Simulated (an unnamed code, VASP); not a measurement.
# One calculation of InP3, two programs

```
In P
1.0
     3.74271    2.16085    3.36746
    -3.74271    2.16085    3.36746
     0.00000   -4.32170    3.36746
In P
2 6
Cartesian
  0.0000 0.0000 2.7334
  0.0000 0.0000 7.3690
  2.0715 -1.1960 6.2010
  0.0000 2.3920 6.2010
  -2.0715 -1.1960 6.2010
  -2.0715 1.1960 3.9014
  2.0715 1.1960 3.9014
  0.0000 -2.3920 3.9014
```

Alike in both runs: functional r2SCAN; k mesh 6 × 6 × 6; occupations fermi-dirac, width 0.1 eV; no spin polarisation.

The unnamed code relaxed the structure, and its values are those at the end. VASP's run is a single point on that final structure, the one shown.

```csv
,VASP,unnamed code
version,VASP 6.6.1,unnamed code
potentials or method,"VASP PAW PBE potentials, release 64 (In_d, P), cutoff 520 eV",PAW plane waves
valence electrons in the cell,56,56
```

|  | VASP | unnamed code | unnamed code less VASP |
| --- | --- | --- | --- |
| pressure (GPa) | -0.4 | 0.0 | +0.39 |
| rms of the force components (eV/Å) | 0.055 | 0.005 | -0.0502 |

VASP's potentials were made for PBE, not for r2SCAN. The unnamed code's warnings: stress scf threshold loose.

Run times:

|  | unnamed code | VASP |
| --- | --- | --- |
| wall time | 27 s | not given |
| run on | 2 threads | 1 core |
| processor | Intel Xeon Platinum 8375C (Ice Lake) | AMD EPYC 9R14 (Zen 4) |
| launch command | `dft run input.yaml --threads 2 --pin off --max-ram 5632MiB --backend cpu --events-out ev --progress --plain --runs-dir out` | `mpirun -np 1 vasp_std > vasp.out` |

Each time is that of a single run on a host shared with other jobs, which can slow it. The unnamed code's time covers its whole relaxation, of 2 steps. The unnamed code was a development build. These times show the scale of the cost.
